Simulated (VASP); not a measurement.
# In3GaP4 (Cm) in VASP: relaxation of cell and atoms with PBE

Aim: the relaxation of cell and atoms of In3GaP4 with PBE.

All numbers are computed with VASP 6.6.1; they aren't measurements. Logs are shortened: lines on timing, memory, paths and dates and some standing lists are left out, and cuts for length are marked.

### 1 The cell of the first run

The structure is monoclinic, space group Cm (No. 8). The conventional cell has a = 13.019 Å, b = 3.925 Å, c = 6.799 Å, α = 90.00°, β = 100.02°, γ = 90.00°. Ga (site symmetry m) has 4 P at 2.40 Å within 3.2 Å. Within 3.2 Å of In (site symmetry m) lie 4 P at 2.40 Å. Within 3.2 Å of In (site symmetry m) lie 4 P at 2.40 Å. In (site symmetry m) has 4 P at 2.40 Å within 3.2 Å. Within 3.2 Å of P (site symmetry m) lie 2 Ga at 2.40 Å and 2 In at 2.40 Å. Within 3.2 Å of P (site symmetry m) lie 3 In at 2.40 Å and 1 Ga at 2.40 Å. Within 3.2 Å of P (site symmetry m) lie 3 In at 2.40 Å and 1 Ga at 2.40 Å. P (site symmetry m) has 4 In at 2.40 Å within 3.2 Å.

### 2 Relaxation of cell and atoms, PBE

Input file INCAR:

```
SYSTEM = In3GaP4
  ALGO = Normal
  EDIFF = 1E-6
  EDIFFG = -0.005
  ENCUT = 600
  GGA = PE
  IBRION = 2
  ISIF = 3
  ISMEAR = -1
  LASPH = .True.
  LCHARG = .False.
  LREAL = .False.
  LWAVE = .False.
  NELM = 60
  NSW = 80
  PREC = Accurate
  SIGMA = 0.02
```

Input file KPOINTS:

```
k-points
0
Gamma
  6 6 4
  0 0 0
```

Input file POSCAR:

```
In3GaP4
1.0
    6.5094534720     -1.9626740688      0.0000000000
    6.5094534720      1.9626740688      0.0000000000
   -1.1835369949      0.0000000000      6.6950962791
Ga In P
1 3 4
Direct
    0.0000000000      0.0000000000      0.0000000000
    0.5000000000      0.5000000000      0.5000000000
    0.2500000000      0.2500000000      0.7500000000
    0.7500000000      0.7500000000      0.2500000000
    0.5625000000      0.5625000000      0.1875000000
    0.0625000000      0.0625000000      0.6875000000
    0.8125000000      0.8125000000      0.9375000000
    0.3125000000      0.3125000000      0.4375000000
```

Potentials or basis: VASP PAW PBE potentials, release 64 (Ga_d, In_d, P).

Launch:

```sh
cat potpaw_PBE.64/Ga_d/POTCAR potpaw_PBE.64/In_d/POTCAR potpaw_PBE.64/P/POTCAR > POTCAR
mpirun -np 1 vasp_std > vasp.out
```

OUTCAR:

```text
SYSTEM = In3GaP4
   EDIFF = 1E-6
   EDIFFG = -0.005
   ENCUT = 600
   GGA = PE
   IBRION = 2
   ISIF = 3
   ISMEAR = -1
   LASPH = .True.
   LREAL = .False.
   NELM = 60
   NSW = 80
   PREC = Accurate

 ion  position               nearest neighbor table
   1  0.000  0.000  0.000-   5 2.40   5 2.40   7 2.40   6 2.40
   2  0.500  0.500  0.500-   6 2.40   6 2.40   8 2.40   5 2.40   3 3.93   3 3.93   4 3.93   4 3.93
                             3 3.93   4 3.93
   3  0.250  0.250  0.750-   7 2.40   7 2.40   6 2.40   8 2.40   2 3.93   2 3.93   2 3.93   4 3.93
                             4 3.93   4 3.93   4 3.93
   4  0.750  0.750  0.250-   8 2.40   8 2.40   5 2.40   7 2.40   2 3.93   2 3.93   2 3.93   3 3.93
                             3 3.93   3 3.93   3 3.93
   5  0.562  0.562  0.188-   1 2.40   1 2.40   4 2.40   2 2.40
   6  0.062  0.062  0.688-   2 2.40   2 2.40   3 2.40   1 2.40
   7  0.812  0.812  0.938-   3 2.40   3 2.40   1 2.40   4 2.40
   8  0.312  0.312  0.438-   4 2.40   4 2.40   2 2.40   3 2.40

  LATTYP: Found a base centered monoclinic cell.
 ALAT       =    13.0189069440
 B/A-ratio  =     0.3015113446
 C/A-ratio  =     0.5222329679
 COS(beta)  =    -0.1740776560

  Lattice vectors:

 A1 = (   6.5094534720,  -1.9626740688,   0.0000000000)
 A2 = (   6.5094534720,   1.9626740688,   0.0000000000)
 A3 = (  -1.1835369949,   0.0000000000,   6.6950962791)

Analysis of symmetry for initial positions (statically):
=====================================================================
 Subroutine PRICEL returns:
 Original cell was already a primitive cell.

 Routine SETGRP: Setting up the symmetry group for a
 base centered monoclinic supercell.

 Subroutine GETGRP returns: Found  2 space group operations
 (whereof  2 operations were pure point group operations)
 out of a pool of  4 trial point group operations.

The static configuration has the point symmetry C_1h.

Analysis of symmetry for dynamics (positions and initial velocities):
=====================================================================
 Subroutine PRICEL returns:
 Original cell was already a primitive cell.

 Routine SETGRP: Setting up the symmetry group for a
 base centered monoclinic supercell.

 Subroutine GETGRP returns: Found  2 space group operations
 (whereof  2 operations were pure point group operations)
 out of a pool of  4 trial point group operations.

The dynamic configuration has the point symmetry C_1h.

 Subroutine INISYM returns: Found  2 space group operations
 (whereof  2 operations are pure point group operations),
 and found     1 'primitive' translations

----------------------------------------------------------------------------------------

                                     Primitive cell

  volume of cell :     171.0722

  direct lattice vectors                    reciprocal lattice vectors
     6.509453472 -1.962674069  0.000000000     0.076811364 -0.254754474  0.013578459
     6.509453472  1.962674069  0.000000000     0.076811364  0.254754474  0.013578459
    -1.183536995  0.000000000  6.695096279     0.000000000  0.000000000  0.149363050

  length of vectors
     6.798902412  6.798902412  6.798902412     0.266428606  0.266428606  0.149363050

  position of ions in fractional coordinates (direct lattice)
     0.000000000  0.000000000  0.000000000
     0.500000000  0.500000000  0.500000000
     0.250000000  0.250000000  0.750000000
     0.750000000  0.750000000  0.250000000
     0.562500000  0.562500000  0.187500000
     0.062500000  0.062500000  0.687500000
     0.812500000  0.812500000  0.937500000
     0.312500000  0.312500000  0.437500000

  ion indices of the primitive-cell ions
   primitive index   ion index
                 1           1
                 2           2
                 3           3
                 4           4
                 5           5
                 6           6
                 7           7
                 8           8

----------------------------------------------------------------------------------------

 KPOINTS: k-points

Automatic generation of k-mesh.
 Grid dimensions read from file:
 generate k-points for:    6    6    4

 Generating k-lattice:

  Cartesian coordinates                     Fractional coordinates (reciprocal lattice)
     0.012801894 -0.042459079  0.002263077     0.166666667  0.000000000 -0.000000000
     0.012801894  0.042459079  0.002263077     0.000000000  0.166666667 -0.000000000
     0.000000000  0.000000000  0.037340762     0.000000000  0.000000000  0.250000000

  Length of vectors
     0.044404768  0.044404768  0.037340762

  Shift w.r.t. Gamma in fractional coordinates (k-lattice)
     0.000000000  0.000000000  0.000000000

 Subroutine IBZKPT returns following result:
 ===========================================

 Found     47 irreducible k-points:

 Following reciprocal coordinates:
            Coordinates               Weight
  0.000000  0.000000  0.000000      1.000000
  0.166667  0.000000  0.000000      4.000000
  0.333333  0.000000  0.000000      4.000000
  0.500000  0.000000  0.000000      2.000000
  0.166667  0.166667  0.000000      2.000000
  0.333333  0.166667  0.000000      4.000000
[... 16 lines left out ...]
 -0.333333  0.166667  0.250000      4.000000
 -0.166667  0.166667  0.250000      4.000000
 [... further k-points ...]
   k-points           NKPTS =     47   k-points in BZ     NKDIM =     47   number of bands    NBANDS=     43
   number of dos      NEDOS =    301   number of ions     NIONS =      8
   total plane-waves  NPLWV = 157464
   dimension x,y,z NGX =    54 NGY =   54 NGZ =   54
   dimension x,y,z NGXF=   108 NGYF=  108 NGZF=  108
   ions per type =               1   3   4
   NGX,Y,Z   is equivalent  to a cutoff of  13.20, 13.20, 13.20 a.u.
   NGXF,Y,Z  is equivalent  to a cutoff of  26.41, 26.41, 26.41 a.u.
 SYSTEM =  In3GaP4
   PREC   = accura    normal or accurate (medium, high low for compatibility)
   ISTART =      0    job   : 0-new  1-cont  2-samecut
   ICHARG =      2    charge: 1-file 2-atom 10-const
   ISPIN  =      1    spin polarized calculation?
   LNONCOLLINEAR =      F non collinear calculations
   LSORBIT =      F    spin-orbit coupling
   LASPH  =      T    aspherical Exc in radial PAW
   ENCUT  =  600.0 eV  44.10 Ry    6.64 a.u.  13.58 13.58 13.58*2*pi/ulx,y,z
   NELM   =     60;   NELMIN=  2; NELMDL= -5     # of ELM steps
   EDIFF  = 0.1E-05   stopping-criterion for ELM
   LREAL  =      F    real-space projection
   EDIFFG = -.5E-02   stopping-criterion for IOM
   NSW    =     80    number of steps for IOM
   IBRION =      2    ionic relax: 0-MD 1-quasi-New 2-CG
   NFREE  =      1    steps in history (QN), initial steepest desc. (CG)
   ISIF   =      3    stress and relaxation
   ISYM   =      2    0-nonsym 1-usesym 2-fastsym
   POTIM  = 0.5000    time-step for ionic-motion
   TEBEG  =    0.0;   TEEND  =   0.0 temperature during run
   PSTRESS=    0.0 pullay stress
   NELECT =      72.0000    total number of electrons
   NUPDOWN=      -1.0000    fix difference up-down
   EMIN   =  10.00;   EMAX   =-10.00  energy-range for DOS
   EFERMI =   0.00;   METHOD = LEGACY
   ISMEAR =    -1;   SIGMA  =   0.02  broadening in eV -4-tet -1-fermi 0-gaus
   EFERMI_NEDOS =   21; number of points for ismear=-14 and -15
   IALGO  =     38    algorithm
   IMIX   =      4    mixing-type and parameters
     AMIX     =   0.40;   BMIX     =  1.00
     AMIX_MAG =   1.60;   BMIX_MAG =  1.00
  volume/ion in A,a.u.               =      21.38       144.31
  Fermi-wavevector in a.u.,A,eV,Ry     =   1.226853  2.318416 20.479054  1.505168
  Thomas-Fermi vector in A             =   2.361838
   LORBIT       =      0    0 simple, 1 ext, 2 COOP (PROOUT), +10 PAW based schemes
   GGA     = PE    functional components
   LHFCALC =     F    Hartree Fock is set to
   AEXX    =    0.0000 exact exchange contribution
   IVDW    =     0    specifies the selected vdW correction
   LEPSILON=     F    determine dielectric tensor
   LRPA    =     F    only Hartree local field effects (RPA)
 conjugate gradient relaxation of ions
 non-spin polarized calculation
  energy-cutoff  :      600.00
  volume of cell :      171.07
 maximum number of plane-waves:      5740
   NGX = 27   NGY = 27   NGZ = 27

--------------------------------------- Ionic step        1  -------------------------------------------

 number of electron      72.0000013 magnetization

 Free energy of the ion-electron system (eV)
  ---------------------------------------------------
  ext. energy  EPLUGINS =         0.00000000
  ---------------------------------------------------
  free energy    TOTEN  =       -32.74394750 eV

  energy without entropy =      -32.74394750  energy(sigma->0) =      -32.74394750

------------------------ aborting loop because EDIFF is reached ----------------------------------------

  FORCE on cell =-STRESS in cart. coord.  units (eV):
  Direction    XX          YY          ZZ          XY          YZ          ZX
  --------------------------------------------------------------------------------------
  -------------------------------------------------------------------------------------
  Total       15.8603366     16.0212003     15.8586192      0.0000000      0.0000000     -0.0138541
  in kB      148.5400096    150.0465795    148.5239253      0.0000000      0.0000000     -0.1297504
  external PRESSURE =     149.0368381 kB  Pullay stress =       0.0000000 kB
[... 29 lines left out ...]
--------------------------------------- Ionic step        2  -------------------------------------------

 number of electron      71.9999983 magnetization

 E-fermi :   3.5050     XC(G=0):  -8.7019

 val. band max:        3.4991551566   @ k =   0.0000   0.0000   0.0000
 cond. band min:       4.2042077227   @ k =   0.1667   0.1667   0.0000
 fundamental gap:      0.7050525661
 Fermi energy:         3.5050421990

 k-point     1 :       0.0000    0.0000    0.0000
  band No.  band energies     occupation
      1     -10.9156      2.00000
      2     -10.9123      2.00000
      3     -10.8921      2.00000
      4     -10.8687      2.00000
      5     -10.8549      2.00000
      6     -10.5770      2.00000
[... 1172 lines left out ...]
  FREE ENERGIE OF THE ION-ELECTRON SYSTEM (eV)
  ---------------------------------------------------
  free  energy   TOTEN  =       -34.1133648566 eV

  energy  without entropy=      -34.1133647995  energy(sigma->0) =      -34.11336483

[... ionic steps 4 to 14 ...]

--------------------------------------- Ionic step       15  -------------------------------------------

 number of electron      71.9999987 magnetization

------------------------ aborting loop because EDIFF is reached ----------------------------------------
[... 79 lines left out ...]
--------------------------------------- Ionic step       17  -------------------------------------------

 number of electron      71.9999987 magnetization

 Free energy of the ion-electron system (eV)
  ---------------------------------------------------
  ext. energy  EPLUGINS =         0.00000000
  ---------------------------------------------------
  free energy    TOTEN  =       -34.19796842 eV

  energy without entropy =      -34.19796840  energy(sigma->0) =      -34.19796841

 E-fermi :   4.9346     XC(G=0):  -9.2195

 val. band max:        4.6721230811   @ k =   0.0000   0.0000   0.0000
 cond. band min:       5.1931002986   @ k =   0.0000   0.0000   0.0000
 fundamental gap:      0.5209772175
 Fermi energy:         4.9345919023

 k-point     1 :       0.0000    0.0000    0.0000
  band No.  band energies     occupation
      1      -9.9251      2.00000
      2      -9.9182      2.00000
      3      -9.8752      2.00000
      4      -9.8388      2.00000
      5      -9.8176      2.00000
      6      -9.6096      2.00000
[... 1130 lines left out ...]
  FREE ENERGIE OF THE ION-ELECTRON SYSTEM (eV)
  ---------------------------------------------------
  free  energy   TOTEN  =       -34.1979684182 eV

  energy  without entropy=      -34.1979683990  energy(sigma->0) =      -34.19796841

 reached required accuracy - stopping structural energy minimisation
```

Run time: 75 min. Hardware: 1 thread of AMD EPYC 9755, shared host; peak memory 0.65 GiB.

What came out:

```
Free energy                           : -34.1980 eV
Relaxed volume                        : 24.97 Å³/atom
Relaxed cell                          : a = 7.157 Å, b = 7.157 Å, c = 7.166 Å, α = 99.51°, β = 99.51°, γ = 33.54°
Space group after relaxing (to 0.1 Å) : Cm (No. 8)
Energy gained by relaxing             : 181.8 meV/atom
Ionic steps                           : 17
Pressure after relaxing               : 0.0 GPa
Largest force after relaxing          : 0.004 eV/Å
Band gap on the k mesh                : 0.52 eV
```

Forces on the atoms (eV/Å):
```
Ga   0.000  0.000  0.000
In   0.001  0.000 -0.001
In   0.000  0.000  0.000
In   0.000  0.000  0.004
P   -0.004  0.000  0.000
P    0.000  0.000 -0.001
P    0.004  0.000  0.000
P   -0.001  0.000 -0.002
```

The path:
| step | energy change (eV) | largest force (eV/Å) | pressure (GPa) | volume (Å³) |
| --- | --- | --- | --- | --- |
| 1 | 0.0000 | 1.9068 | 14.90 | 171.07 |
| 2 | -0.9317 | 0.2320 | -5.54 | 225.20 |
| 3 | -1.3694 | 0.6408 | -0.50 | 202.33 |
| 4 | -1.3693 | 0.6562 | -0.32 | 201.67 |
| 5 | -1.4168 | 0.4172 | -0.09 | 200.54 |
| 6 | -1.4454 | 0.1962 | 0.35 | 198.73 |
| 7 | -1.4455 | 0.1963 | 0.33 | 198.84 |
| 8 | -1.4507 | 0.1052 | -0.19 | 200.41 |
| 9 | -1.4507 | 0.1018 | -0.21 | 200.46 |
| 10 | -1.4526 | 0.0440 | -0.02 | 199.81 |
| 11 | -1.4527 | 0.0506 | 0.03 | 199.66 |
| 12 | -1.4532 | 0.0387 | 0.02 | 199.70 |
| 13 | -1.4537 | 0.0366 | -0.02 | 199.84 |
| 14 | -1.4540 | 0.0194 | 0.00 | 199.77 |
| 15 | -1.4540 | 0.0196 | 0.00 | 199.77 |
| 16 | -1.4540 | 0.0079 | -0.01 | 199.78 |
| 17 | -1.4540 | 0.0042 | -0.01 | 199.79 |

Final structure:
```yaml
crystal:
  lattice:
    - [6.85275, -2.06534, 0.00457]
    - [6.85275, 2.06534, 0.00457]
    - [-1.24126, 0.00000, 7.05730]
  atoms:
    - { symbol: Ga, position: [0.00011, 0.00011, 0.99903] }
    - { symbol: In, position: [0.49991, 0.49991, 0.49989] }
    - { symbol: In, position: [0.25224, 0.25224, 0.75589] }
    - { symbol: In, position: [0.74731, 0.74731, 0.24403] }
    - { symbol: P, position: [0.55628, 0.55628, 0.17028] }
    - { symbol: P, position: [0.06140, 0.06140, 0.70292] }
    - { symbol: P, position: [0.82294, 0.82294, 0.94149] }
    - { symbol: P, position: [0.30982, 0.30982, 0.43646] }
```

Caveat: the volume moved by over 15 % at a fixed basis, so the end points are rough; spin-orbit coupling is left out, which moves the levels of the heavy elements.
